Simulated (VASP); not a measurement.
# Hf8HO16 (a cell with a defect) in VASP: single point with PBE

Aim: the single point of Hf8HO16 (a cell with a defect) with PBE.

Everything below comes from runs of VASP 6.6.1. Logs are shortened: lines on timing, memory, paths and dates and some standing lists are left out, and cuts for length are marked.

### Step 1. The cell of the first run

The cell holds a defect, 25 atoms: a = 7.471 Å, b = 6.784 Å, c = 7.336 Å, α = 63.75°, β = 65.72°, γ = 61.72°.

### Step 2. Single point, PBE

Input file INCAR:

```
SYSTEM = Hf8HO16
PREC = Accurate
ENCUT = 520
EDIFF = 1E-6
ISMEAR = -1
SIGMA = 0.01
LREAL = .FALSE.
LASPH = .TRUE.
NELM = 120
ALGO = Normal
ISIF = 2
LWAVE = .FALSE.
LCHARG = .FALSE.
GGA = PE
NELECT = 178.0
NBANDS = 106
GGA_COMPAT = .FALSE.
```

Input file KPOINTS:

```
Automatic mesh
0
G
  1 1 1
  0 0 0
```

Input file POSCAR:

```
Hf8HO16
1.0
   -0.8929106200      5.2124939800      5.2775973300
    4.2687115500      0.0000000000      5.2725637200
    5.1616221700      5.2124939800     -0.0050336100
Hf O H
8 16 1
Direct
    0.4358456940      0.2878573145      0.0028019110
    0.9710574303      0.7531494250      0.4868147570
   -0.0090340252      0.7847821946      0.9452818211
    0.5210310833      0.2702749122      0.4471841356
    0.0606744199      0.2193261405      0.4929281379
    0.5266668904      0.7540337162      1.0081414049
    0.5055516390      0.7224048668      0.5506329861
    0.9760833602      0.2362699765      0.0487606052
    0.1276904981      0.8392625503      0.6151262831
    0.6187880252      0.3456278521      0.1181862552
    0.1083587640      0.4305103071      0.1338899571
    0.6190454446      0.9189082762      0.6220236147
    0.3681324381      0.6683463324      0.8815536095
    0.8771541005      0.1623135076      0.3777507541
    0.3884088018      0.0762705362      0.3618710095
    0.8768193228      0.5882851440      0.8747646665
    0.2919011866      0.0752777575      0.0078862100
    0.8133203370      0.5224708006      0.5490745219
    0.0330487539      0.1186124004      0.8074631041
    0.5795992247      0.6186753607      0.2969205406
    0.2052865018      0.4318294403      0.4868741057
    0.6833777624      0.9852975238      0.9461661820
    0.4629537997      0.3894057131      0.6882083931
    0.9165962644      0.8893939116      0.1984795558
    0.2459879601      0.7567162459      0.2503224453
```

Potentials or basis: VASP PAW PBE potentials, release 64 (Hf_pv, O, H).

Run with:

```bash
cat potpaw_PBE.64/Hf_pv/POTCAR potpaw_PBE.64/O/POTCAR potpaw_PBE.64/H/POTCAR > POTCAR
mpirun -np 1 vasp_gam > vasp.out
```

OUTCAR:

```text
SYSTEM = Hf8HO16
   PREC = Accurate
   ENCUT = 520
   EDIFF = 1E-6
   ISMEAR = -1
   LREAL = .FALSE.
   LASPH = .TRUE.
   NELM = 120
   ISIF = 2
   GGA = PE
   NELECT = 178.0

 ion  position               nearest neighbor table
   1  0.436  0.288  0.003-  23 2.05  22 2.08  10 2.12  11 2.12  17 2.15  13 2.19  15 2.34   6 3.34
                             7 3.37   3 3.44   8 3.48   4 3.51   5 3.53   6 3.55
   2  0.971  0.753  0.487-  24 2.03  21 2.05  25 2.08   9 2.15  18 2.17  12 2.28  14 2.34  16 2.48
                             5 3.34   7 3.41   8 3.43   4 3.52   3 3.53   5 3.55   3 3.83   4 3.85
   3  0.991  0.785  0.945-  22 2.04  24 2.05  11 2.13   9 2.14  19 2.15  16 2.20  13 2.43   5 3.37
                             6 3.40   8 3.41   1 3.44   8 3.50   2 3.53   7 3.71   2 3.83
   4  0.521  0.270  0.447-  21 2.03  23 2.07  12 2.07  10 2.11  14 2.29  20 2.30  15 2.36   7 3.41
                             6 3.44   8 3.44   5 3.48   7 3.50   1 3.51   2 3.52   2 3.85
   5  0.061  0.219  0.493-  19 2.04  18 2.08  14 2.12  15 2.12  21 2.15   9 2.19  11 2.34   2 3.34
                             3 3.37   7 3.45   4 3.48   8 3.51   1 3.53   2 3.55
   6  0.527  0.754  0.008-  20 2.03  17 2.05  25 2.12  13 2.15  22 2.17  16 2.27  10 2.34  12 2.46
                             1 3.34   3 3.40   4 3.44   8 3.52   7 3.53   1 3.55   7 3.83   8 3.85
   7  0.506  0.722  0.551-  18 2.04  20 2.05  15 2.12  13 2.15  23 2.15  12 2.20   9 2.44   1 3.37
                             2 3.41   4 3.41   5 3.45   4 3.50   6 3.53   3 3.71   6 3.83
   8  0.976  0.236  0.049-  17 2.03  19 2.06  16 2.07  14 2.11  24 2.29  10 2.30  11 2.36   3 3.41
                             2 3.43   4 3.44   1 3.48   3 3.50   5 3.51   6 3.52   6 3.85
   9  0.128  0.839  0.615-   3 2.14   2 2.15   5 2.19   7 2.44
  10  0.619  0.346  0.118-   4 2.11   1 2.12   8 2.30   6 2.34
  11  0.108  0.431  0.134-   1 2.12   3 2.13   5 2.34   8 2.36
  12  0.619  0.919  0.622-   4 2.07   7 2.20   2 2.28   6 2.46
  13  0.368  0.668  0.882-   7 2.15   6 2.15   1 2.19   3 2.43
  14  0.877  0.162  0.378-   8 2.11   5 2.12   4 2.29   2 2.34
  15  0.388  0.076  0.362-   5 2.12   7 2.12   1 2.34   4 2.36
  16  0.877  0.588  0.875-   8 2.07   3 2.20   6 2.27   2 2.48
  17  0.292  0.075  0.008-   8 2.03   6 2.05   1 2.15
  18  0.813  0.522  0.549-   7 2.04   5 2.08   2 2.17
  19  0.033  0.119  0.807-   5 2.04   8 2.06   3 2.15
  20  0.580  0.619  0.297-   6 2.03   7 2.05   4 2.30
  21  0.205  0.432  0.487-   4 2.03   2 2.05   5 2.15
  22  0.683  0.985  0.946-   3 2.04   1 2.08   6 2.17
  23  0.463  0.389  0.688-   1 2.05   4 2.07   7 2.15
  24  0.917  0.889  0.198-   2 2.03   3 2.05   8 2.29
  25  0.246  0.757  0.250-   2 2.08   6 2.12

  LATTYP: Found a base centered monoclinic cell.
 ALAT       =    10.3232492488
 B/A-ratio  =     1.0098552993
 C/A-ratio  =     0.6571515129
 COS(beta)  =    -0.6284796796

  Lattice vectors:

 A1 = (  -5.1616221700,   5.2124939800,   0.0050336100)
 A2 = (  -5.1616221700,  -5.2124939800,   0.0050336100)
 A3 = (   4.2687115500,   0.0000000000,   5.2725637200)

Analysis of symmetry for initial positions (statically):
=====================================================================
[... 163 lines left out ...]
   IALGO  =     38    algorithm
   IMIX   =      4    mixing-type and parameters
     AMIX     =   0.40;   BMIX     =  1.00
     AMIX_MAG =   1.60;   BMIX_MAG =  1.00
  volume/ion in A,a.u.               =      11.36        76.64
  Fermi-wavevector in a.u.,A,eV,Ry     =   1.401112  2.647717 26.709781  1.963114
  Thomas-Fermi vector in A             =   2.524005
   LORBIT       =      0    0 simple, 1 ext, 2 COOP (PROOUT), +10 PAW based schemes
   GGA     = PE    functional components
   LHFCALC =     F    Hartree Fock is set to
   AEXX    =    0.0000 exact exchange contribution
   IVDW    =     0    specifies the selected vdW correction
   LEPSILON=     F    determine dielectric tensor
   LRPA    =     F    only Hartree local field effects (RPA)
 non-spin polarized calculation
  energy-cutoff  :      520.00
  volume of cell :      283.94
 maximum number of plane-waves:      3825
 NGX is ok and might be reduce to    54
   NGX = 27   NGY = 25   NGZ = 27

 number of electron     177.9999987 magnetization

 Free energy of the ion-electron system (eV)
  ---------------------------------------------------
  ext. energy  EPLUGINS =         0.00000000
  ---------------------------------------------------
  free energy    TOTEN  =      -239.37952169 eV

  energy without entropy =     -239.37952169  energy(sigma->0) =     -239.37952169

 E-fermi :   4.3616     XC(G=0): -11.4236

 val. band max:        4.0417455827   @ k =   0.0000   0.0000   0.0000
 cond. band min:       7.5783656687   @ k =   0.0000   0.0000   0.0000
 fundamental gap:      3.5366200859
 Fermi energy:         4.3616256114

 k-point     1 :       0.0000    0.0000    0.0000
  band No.  band energies     occupation
      1     -26.7245      2.00000
      2     -26.6865      2.00000
      3     -26.6786      2.00000
      4     -26.6781      2.00000
      5     -26.6081      2.00000
      6     -26.5908      2.00000
[... 93 lines left out ...]
    100       8.6000      0.00000
    101       8.8665      0.00000
 [bands above 101 left out]

------------------------ aborting loop because EDIFF is reached ----------------------------------------

  FORCE on cell =-STRESS in cart. coord.  units (eV):
  Direction    XX          YY          ZZ          XY          YZ          ZX
  --------------------------------------------------------------------------------------
  -------------------------------------------------------------------------------------
  Total        1.8285043     13.5332408      6.1824396      0.4458062     -1.7231392      6.2288002
  in kB       10.3176359     76.3635356     34.8854317      2.5155350     -9.7230959     35.1470292
  external PRESSURE =      40.5222011 kB  Pullay stress =       0.0000000 kB

 VOLUME and BASIS-vectors are now :
 -----------------------------------------------------------------------------
  energy-cutoff  :      520.00
  volume of cell :      283.94
      direct lattice vectors                 reciprocal lattice vectors
    -0.892910620  5.212493980  5.277597330    -0.096792351  0.095923372  0.078363895
     4.268711550  0.000000000  5.272563720     0.096977163 -0.095923372  0.111147536
     5.161622170  5.212493980 -0.005033610     0.096792351  0.095923372 -0.078363895

 POSITION                                       TOTAL-FORCE (eV/Angst)
 -----------------------------------------------------------------------------------
      0.85407      2.28645      3.81795        -0.040897     -0.043931     -0.051765
      4.86066      7.59915      9.09343         0.002435     -0.011627     -0.057392
      7.34435     10.09268      9.36298         0.035698     -0.058972      0.034490
      2.99669      5.04682      4.17258         0.080226     -0.042728     -0.000609
      3.42637      2.88565      1.47414         0.054533      0.062977      0.057622
      2.79051      2.78769      6.75519         0.012289      0.013812      0.047336
[... 17 lines left out ...]
      4.00260      5.81233      9.52581        -0.032321      0.035890      0.033375
      4.30263      2.58702      5.28680        -0.002382      0.003529      0.001707
 -----------------------------------------------------------------------------------
    total drift:                               -0.000813      0.000539     -0.000845

  FREE ENERGIE OF THE ION-ELECTRON SYSTEM (eV)
  ---------------------------------------------------
  free  energy   TOTEN  =      -239.3795216879 eV

  energy  without entropy=     -239.3795216879  energy(sigma->0) =     -239.37952169
```

OSZICAR:

```text
N       E                     dE             d eps       ncg     rms          rms(c)
DAV:   1     0.187763581378E+04    0.18776E+04   -0.11574E+05   212   0.178E+03
DAV:   2    -0.104768556004E+03   -0.19824E+04   -0.19048E+04   294   0.493E+02
DAV:   3    -0.280471826087E+03   -0.17570E+03   -0.17471E+03   240   0.131E+02
DAV:   4    -0.284203595092E+03   -0.37318E+01   -0.37225E+01   248   0.203E+01
DAV:   5    -0.284267169668E+03   -0.63575E-01   -0.63456E-01   248   0.268E+00    0.148E+02
DAV:   6    -0.240101802908E+03    0.44165E+02   -0.25201E+02   224   0.449E+01    0.127E+02
DAV:   7    -0.239461502839E+03    0.64030E+00   -0.13226E+01   248   0.130E+01    0.743E+01
DAV:   8    -0.239471462037E+03   -0.99592E-02   -0.16131E+00   248   0.445E+00    0.143E+01
DAV:   9    -0.239379865217E+03    0.91597E-01   -0.39001E-01   232   0.224E+00    0.500E+00
DAV:  10    -0.239378799721E+03    0.10655E-02   -0.37288E-02   256   0.646E-01    0.950E-01
DAV:  11    -0.239379073708E+03   -0.27399E-03   -0.70267E-03   248   0.358E-01    0.535E-01
DAV:  12    -0.239379461386E+03   -0.38768E-03   -0.16871E-03   264   0.157E-01    0.234E-01
DAV:  13    -0.239379477683E+03   -0.16297E-04   -0.46974E-04   240   0.770E-02    0.936E-02
DAV:  14    -0.239379515629E+03   -0.37946E-04   -0.54180E-05   248   0.286E-02    0.177E-02
DAV:  15    -0.239379521343E+03   -0.57137E-05   -0.17585E-05   256   0.150E-02    0.258E-02
DAV:  16    -0.239379521688E+03   -0.34509E-06   -0.16297E-06   152   0.543E-03
   1 F= -.23937952E+03 E0= -.23937952E+03  d E =-.849554E-14
```

Run time: 2.1 min. Hardware: 1 thread of AMD EPYC 7R13, shared host; peak memory 0.38 GiB.

What came out:

| Property | Result |
| --- | --- |
| Free energy | -239.3795 eV |
| Largest force | 0.101 eV/Å |

Forces in eV/Å, atoms in the order of the input:
```
Hf  -0.041 -0.044 -0.052
Hf   0.002 -0.012 -0.057
Hf   0.036 -0.059  0.034
Hf   0.080 -0.043 -0.001
Hf   0.055  0.063  0.058
Hf   0.012  0.014  0.047
Hf  -0.025  0.061 -0.028
Hf  -0.071  0.047 -0.008
O    0.063 -0.046 -0.018
O    0.075 -0.004 -0.026
O   -0.058 -0.010  0.038
O   -0.058 -0.066  0.028
O   -0.073  0.049  0.023
O   -0.080  0.003  0.029
O    0.057  0.003 -0.045
O    0.052  0.065 -0.030
O    0.029 -0.004  0.023
O   -0.021 -0.028  0.037
O    0.005 -0.017 -0.035
O    0.033 -0.050 -0.050
O   -0.039 -0.009  0.001
O    0.013  0.026 -0.048
O   -0.012  0.021  0.044
O   -0.032  0.036  0.033
H   -0.002  0.004  0.002
```

Levels at points of the mesh, in eV from the Fermi level:
| k point | band 85 | band 86 | band 87 | band 88 | band 89 | band 90 | band 91 | band 92 | band 93 | band 94 |
| --- | --- | --- | --- | --- | --- | --- | --- | --- | --- | --- |
| (0.00, 0.00, 0.00) | -2.07 | -1.88 | -1.66 | -1.54 | -0.32 | 3.22 | 3.40 | 3.45 | 3.56 | 3.58 |

Caveat: the k points lie up to 1.11 Å⁻¹ apart, too coarse for converged energies, forces and pressures; the cell carries a net charge on a neutralising background, which shifts energy and pressure; the cell is charged against a uniform background, so pressure and absolute levels hang on convention; spin-orbit coupling is left out, which moves the levels of the heavy elements.
